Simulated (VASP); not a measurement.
# Si (I4_1/amd) in VASP: relaxation of cell and atoms with PBEsol

Aim: the relaxation of cell and atoms of Si with PBEsol.

All numbers are computed with VASP 6.6.1; they aren't measurements. Logs are shortened: lines on timing, memory, paths and dates and some standing lists are left out, and cuts for length are marked.

**1. The cell of the first run**

Symmetry: I4_1/amd, No. 141, tetragonal system. The conventional cell has a = 4.868 Å, b = 4.868 Å, c = 2.522 Å, α = 90.00°, β = 90.00°, γ = 90.00°. Si (site symmetry -4m2) has 10 Si at 2.51 to 3.08 Å within 3.3 Å.

**2. Relaxation of cell and atoms, PBEsol**

Contents of INCAR:

```
PREC = Accurate
ENCUT = 600
EDIFF = 1E-6
ISMEAR = 0
SIGMA = 0.1
LREAL = False
LASPH = True
NELM = 60
ALGO = Normal
ISIF = 3
LWAVE = False
LCHARG = False
GGA = PS
IBRION = 2
NSW = 100
EDIFFG = -0.01
```

Contents of KPOINTS:

```
regular mesh
0
Gamma
  24 24 24
```

Contents of POSCAR:

```
Si
1.0
   -2.4339297605      2.4339297605      1.2608821761
    2.4339297605     -2.4339297605      1.2608821761
    2.4339297605      2.4339297605     -1.2608821761
Si
2
Direct
    0.0000000000      0.0000000000      0.0000000000
    0.7500000000      0.2500000000      0.5000000000
```

Potentials or basis: VASP PAW PBE potentials, release 64 (Si).

Run with:

```sh
> cat potpaw_PBE.64/Si/POTCAR > POTCAR
> mpirun -np 1 vasp_std > vasp.out
```

OUTCAR:

```text
PREC = Accurate
   ENCUT = 600
   EDIFF = 1E-6
   ISMEAR = 0
   LREAL = False
   LASPH = True
   NELM = 60
   ISIF = 3
   GGA = PS
   IBRION = 2
   NSW = 100
   EDIFFG = -0.01

 ion  position               nearest neighbor table
   1  0.000  0.000  0.000-   2 2.51   2 2.51   2 2.51   2 2.51   2 3.08   2 3.08   2 3.08   2 3.08

   2  0.750  0.250  0.500-   1 2.51   1 2.51   1 2.51   1 2.51   1 3.08   1 3.08   1 3.08   1 3.08

  LATTYP: Found a body centered tetragonal cell.
 ALAT       =     4.8678595210
 C/A-ratio  =     0.5180437811

  Lattice vectors:

 A1 = (  -2.4339297605,   2.4339297605,   1.2608821761)
 A2 = (   2.4339297605,  -2.4339297605,   1.2608821761)
 A3 = (   2.4339297605,   2.4339297605,  -1.2608821761)

Analysis of symmetry for initial positions (statically):
=====================================================================
 Subroutine PRICEL returns:
 Original cell was already a primitive cell.

 Routine SETGRP: Setting up the symmetry group for a
 body centered tetragonal supercell.

 Subroutine GETGRP returns: Found 16 space group operations
 (whereof  8 operations were pure point group operations)
 out of a pool of 16 trial point group operations.

The static configuration has the point symmetry D_2d.
 The point group associated with its full space group is D_4h.

Analysis of symmetry for dynamics (positions and initial velocities):
=====================================================================
 Subroutine PRICEL returns:
 Original cell was already a primitive cell.

 Routine SETGRP: Setting up the symmetry group for a
 body centered tetragonal supercell.

 Subroutine GETGRP returns: Found 16 space group operations
 (whereof  8 operations were pure point group operations)
 out of a pool of 16 trial point group operations.

The dynamic configuration has the point symmetry D_2d.
 The point group associated with its full space group is D_4h.

 Subroutine INISYM returns: Found 16 space group operations
 (whereof  8 operations are pure point group operations),
 and found     1 'primitive' translations

----------------------------------------------------------------------------------------

                                     Primitive cell

  volume of cell :      29.8779

  direct lattice vectors                    reciprocal lattice vectors
    -2.433929760  2.433929760  1.260882176     0.000000000  0.205429100  0.396547758
     2.433929760 -2.433929760  1.260882176     0.205429100  0.000000000  0.396547758
     2.433929760  2.433929760 -1.260882176     0.205429100  0.205429100  0.000000000

  length of vectors
     3.665767589  3.665767589  3.665767589     0.446599641  0.446599641  0.290520619

  position of ions in fractional coordinates (direct lattice)
     0.000000000  0.000000000  0.000000000
     0.750000000  0.250000000  0.500000000

  ion indices of the primitive-cell ions
   primitive index   ion index
                 1           1
                 2           2

----------------------------------------------------------------------------------------

 KPOINTS: regular mesh

Automatic generation of k-mesh.
 Grid dimensions read from file:
 generate k-points for:   24   24   24

 Generating k-lattice:

  Cartesian coordinates                     Fractional coordinates (reciprocal lattice)
     0.000000000  0.008559546  0.016522823     0.041666667  0.000000000 -0.000000000
     0.008559546  0.000000000  0.016522823     0.000000000  0.041666667 -0.000000000
     0.008559546  0.008559546  0.000000000     0.000000000  0.000000000  0.041666667

  Length of vectors
     0.018608318  0.018608318  0.012105026

  Shift w.r.t. Gamma in fractional coordinates (k-lattice)
     0.000000000  0.000000000  0.000000000

 Subroutine IBZKPT returns following result:
 ===========================================

 Found   1063 irreducible k-points:

 Following reciprocal coordinates:
            Coordinates               Weight
  0.000000  0.000000  0.000000      1.000000
  0.041667  0.000000  0.000000      8.000000
  0.083333  0.000000 -0.000000      8.000000
  0.125000  0.000000 -0.000000      8.000000
  0.166667  0.000000 -0.000000      8.000000
  0.208333  0.000000 -0.000000      8.000000
[... 16 lines left out ...]
  0.416667  0.041667 -0.000000     16.000000
  0.458333  0.041667 -0.000000     16.000000
 [... further k-points ...]
   k-points           NKPTS =   1063   k-points in BZ     NKDIM =   1063   number of bands    NBANDS=      8
   number of dos      NEDOS =    301   number of ions     NIONS =      2
   total plane-waves  NPLWV =  27000
   dimension x,y,z NGX =    30 NGY =   30 NGZ =   30
   dimension x,y,z NGXF=    60 NGYF=   60 NGZF=   60
   ions per type =               2
   NGX,Y,Z   is equivalent  to a cutoff of  13.61, 13.61, 13.61 a.u.
   NGXF,Y,Z  is equivalent  to a cutoff of  27.21, 27.21, 27.21 a.u.
 SYSTEM =  unknown system
   PREC   = accura    normal or accurate (medium, high low for compatibility)
   ISTART =      0    job   : 0-new  1-cont  2-samecut
   ICHARG =      2    charge: 1-file 2-atom 10-const
   ISPIN  =      1    spin polarized calculation?
   LNONCOLLINEAR =      F non collinear calculations
   LSORBIT =      F    spin-orbit coupling
   LASPH  =      T    aspherical Exc in radial PAW
   ENCUT  =  600.0 eV  44.10 Ry    6.64 a.u.   7.32  7.32  7.32*2*pi/ulx,y,z
   NELM   =     60;   NELMIN=  2; NELMDL= -5     # of ELM steps
   EDIFF  = 0.1E-05   stopping-criterion for ELM
   LREAL  =      F    real-space projection
   EDIFFG = -.1E-01   stopping-criterion for IOM
   NSW    =    100    number of steps for IOM
   IBRION =      2    ionic relax: 0-MD 1-quasi-New 2-CG
   NFREE  =      1    steps in history (QN), initial steepest desc. (CG)
   ISIF   =      3    stress and relaxation
   ISYM   =      2    0-nonsym 1-usesym 2-fastsym
   POTIM  = 0.5000    time-step for ionic-motion
   TEBEG  =    0.0;   TEEND  =   0.0 temperature during run
   PSTRESS=    0.0 pullay stress
   NELECT =       8.0000    total number of electrons
   NUPDOWN=      -1.0000    fix difference up-down
   EMIN   =  10.00;   EMAX   =-10.00  energy-range for DOS
   EFERMI =   0.00;   METHOD = LEGACY
   ISMEAR =     0;   SIGMA  =   0.10  broadening in eV -4-tet -1-fermi 0-gaus
   EFERMI_NEDOS =   21; number of points for ismear=-14 and -15
   IALGO  =     38    algorithm
   IMIX   =      4    mixing-type and parameters
     AMIX     =   0.40;   BMIX     =  1.00
     AMIX_MAG =   1.60;   BMIX_MAG =  1.00
  volume/ion in A,a.u.               =      14.94       100.81
  Fermi-wavevector in a.u.,A,eV,Ry     =   1.055167  1.993977 15.148426  1.113378
  Thomas-Fermi vector in A             =   2.190355
   LORBIT       =      0    0 simple, 1 ext, 2 COOP (PROOUT), +10 PAW based schemes
   GGA     = PS    functional components
   LHFCALC =     F    Hartree Fock is set to
   AEXX    =    0.0000 exact exchange contribution
   IVDW    =     0    specifies the selected vdW correction
   LEPSILON=     F    determine dielectric tensor
   LRPA    =     F    only Hartree local field effects (RPA)
 conjugate gradient relaxation of ions
 non-spin polarized calculation
 Gauss-broadening in eV      SIGMA  =   0.10
  energy-cutoff  :      600.00
  volume of cell :       29.88
 maximum number of plane-waves:      1023
 NGX is ok and might be reduce to    30

--------------------------------------- Ionic step        1  -------------------------------------------

 number of electron       7.9999999 magnetization

 Free energy of the ion-electron system (eV)
  ---------------------------------------------------
  ext. energy  EPLUGINS =         0.00000000
  ---------------------------------------------------
  free energy    TOTEN  =       -11.09792026 eV

  energy without entropy =      -11.09417334  energy(sigma->0) =      -11.09604680

------------------------ aborting loop because EDIFF is reached ----------------------------------------

  FORCE on cell =-STRESS in cart. coord.  units (eV):
  Direction    XX          YY          ZZ          XY          YZ          ZX
  --------------------------------------------------------------------------------------
  -------------------------------------------------------------------------------------
  Total       -0.3237306     -0.3237306      1.0677189      0.0000000      0.0000000      0.0000000
  in kB      -17.3597599    -17.3597599     57.2554652      0.0000000      0.0000000      0.0000000
  external PRESSURE =       7.5119818 kB  Pullay stress =       0.0000000 kB
[... 165 lines left out ...]
  energy  without entropy=      -11.1200533080  energy(sigma->0) =      -11.12196907

--------------------------------------- Ionic step        6  -------------------------------------------

 number of electron       8.0000000 magnetization

 Free energy of the ion-electron system (eV)
  ---------------------------------------------------
  ext. energy  EPLUGINS =         0.00000000
  ---------------------------------------------------
  free energy    TOTEN  =       -11.12448066 eV

  energy without entropy =      -11.12071164  energy(sigma->0) =      -11.12259615

 E-fermi :   9.2663     XC(G=0): -11.0269

 val. band max:        9.2626334513   @ k =   0.3750   0.2500   0.0000
 cond. band min:       9.2672502443   @ k =   0.3333   0.2917  -0.0000
 fundamental gap:      0.0046167930
 Fermi energy:         9.2663126577

 k-point     1 :       0.0000    0.0000    0.0000
  band No.  band energies     occupation
      1      -4.5871      2.00000
      2       6.7232      2.00000
      3       6.7232      2.00000
      4       7.1976      2.00000
      5      10.7123      0.00000
      6      16.9396      0.00000
      7      18.1984      0.00000
      8      18.1984      0.00000
[... 243 lines left out ...]
 k-point    24 :       0.4583    0.0417   -0.0000
  band No.  band energies     occupation
      1       1.6629      2.00000
      2       2.5647      2.00000
      3       6.9331      2.00000
      4       7.3059      2.00000
      5       8.1801      2.00000
      6      10.4422      0.00000
      7      13.4741      0.00000
      8      15.0920      0.00000

 [... further k-points ...]

------------------------ aborting loop because EDIFF is reached ----------------------------------------

  FORCE on cell =-STRESS in cart. coord.  units (eV):
  Direction    XX          YY          ZZ          XY          YZ          ZX
  --------------------------------------------------------------------------------------
  -------------------------------------------------------------------------------------
  Total        0.0025416      0.0025416     -0.0176510      0.0000000      0.0000000      0.0000000
  in kB        0.1354119      0.1354119     -0.9404005      0.0000000      0.0000000      0.0000000
  external PRESSURE =      -0.2231922 kB  Pullay stress =       0.0000000 kB
[... 17 lines left out ...]
  FREE ENERGIE OF THE ION-ELECTRON SYSTEM (eV)
  ---------------------------------------------------
  free  energy   TOTEN  =       -11.1244806572 eV

  energy  without entropy=      -11.1207116439  energy(sigma->0) =      -11.12259615

 reached required accuracy - stopping structural energy minimisation
```

It took 7 min on 1 thread of Intel Xeon 6975P-C (Granite Rapids), shared host; peak memory 0.38 GiB.

Results:

* Free energy: -11.1245 eV
* Relaxed volume: 15.04 Å³/atom
* Relaxed cell: a = 3.630 Å, b = 3.630 Å, c = 3.630 Å, α = 97.51°, β = 97.51°, γ = 137.62°
* Space group after relaxing (to 0.1 Å): I4_1/amd (No. 141)
* Energy gained by relaxing: 13.3 meV/atom
* Ionic steps: 6
* Pressure after relaxing: 0.0 GPa
* Band gap on the k mesh: zero (bands 4 and 5 overlap by 6.52 eV)

Stress tensor (GPa, compression positive):
```
 0.01  0.00  0.00
 0.00  0.01  0.00
 0.00  0.00 -0.09
```

Step by step:
```
step  energy change (eV)  largest force (eV/Å)  pressure (GPa)  volume (Å³)
   1              0.0000                0.0000            0.75        29.88
   2             -0.0219                0.0000           -0.54        30.17
   3             -0.0254                0.0000           -1.15        30.37
   4             -0.0255                0.0000           -1.07        30.34
   5             -0.0260                0.0000            0.79        29.87
   6             -0.0266                0.0000           -0.02        30.07
```

Final structure:
```
Si
1.0
    -2.39348    2.39348    1.31235
     2.39348   -2.39348    1.31235
     2.39348    2.39348   -1.31235
Si
2
Direct
  0.00000 0.00000 0.00000
  0.75000 0.25000 0.50000
```

Caveat: the PAW data sets were made with another functional, which shifts forces and pressure a little.
